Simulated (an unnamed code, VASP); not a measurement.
# One calculation of H8C5S3O3, two programs

```xyz
38
Lattice="9.0856 0.0000 0.0000 0.0000 9.0856 0.0000 0.0000 0.0000 9.0856" Properties=species:S:1:pos:R:3 pbc="T T T"
C     5.6922    7.1840   -0.2198
C     2.4890    2.9433    6.3594
C     1.4182    7.4471    2.5758
C     8.3459    1.3190    3.3511
C     8.0160    4.2883    8.6795
C     0.2775    0.3223    7.3212
C     2.6773    6.4853    6.7424
C     8.0000    5.8410    4.7534
C     5.5577    1.5931    7.7404
C     4.6095    4.4595    3.0845
H     6.6168    7.7316   -0.0107
H     5.3104    6.7328    0.7006
H     5.8906    6.4038   -0.9613
H     4.9427    7.8765   -0.6163
H     3.3906    3.5624    6.4057
H     2.0867    2.8143    7.3699
H     2.7411    1.9673    5.9325
H     1.7410    3.4321    5.7269
H     1.3811    7.9183    3.5634
H     0.4174    7.4580    2.1292
H     1.7720    6.4157    2.6767
H     2.1096    8.0012    1.9299
H     7.6939    1.6672    2.5428
H     9.3799    1.2667    2.9962
H     8.0270    0.3265    3.6840
H     8.2876    2.0229    4.1869
O     7.7431    4.1451    7.5525
O     0.5613    0.0220    6.2292
O     3.2710    6.6130    5.7442
O     8.7797    5.0140    4.4753
O     5.8665    1.1981    6.6849
O     4.0901    5.3513    2.5352
S     8.3846    4.4768   10.1897
S    -0.0886    0.7238    8.7907
S     1.8963    6.3121    8.0896
S     6.9526    6.9479    5.1164
S     5.1490    2.1102    9.1601
S     5.3105    3.2559    3.8024
```

Alike in both runs: functional PBE; dispersion D3(BJ); k mesh 1 × 1 × 1; occupations fermi-dirac, width 0.05 eV; no spin polarisation.

The unnamed code relaxed the structure, and its values are those at the end. VASP's run is a single point on that final structure, the one shown.

|  | VASP | unnamed code |
| --- | --- | --- |
| version | VASP 6.6.1 | unnamed code |
| potentials or method | VASP PAW PBE potentials, release 64 (C_h, H_h, O_h, S) | scalar-relativistic, plane waves, PAW |
| plane-wave cutoff (eV) | 1000 | 420 |
| valence electrons in the cell | 128 | 128 |

```tsv
	VASP	unnamed code	unnamed code less VASP
rms of the force components (eV/Å)	0.097	0.021	-0.0757
```

Time and hardware:

|  | unnamed code | VASP |
| --- | --- | --- |
| wall time | 83 s | not given |
| run on | 1 thread | 1 core |
| processor | Arm Neoverse V1 | AMD EPYC 9R45 (Zen 5) |
| launch command | `dft run input.yaml --threads 1 --pin off --max-ram 3072MiB --backend cpu --events-out ev --progress --plain --runs-dir out` | `mpirun -np 1 vasp_gam > vasp.out` |

Each time is that of a single run on a shared host, so it is rough. The unnamed code's time covers its whole relaxation, of 14 steps. The unnamed code was a development build. These times show the scale of the cost.
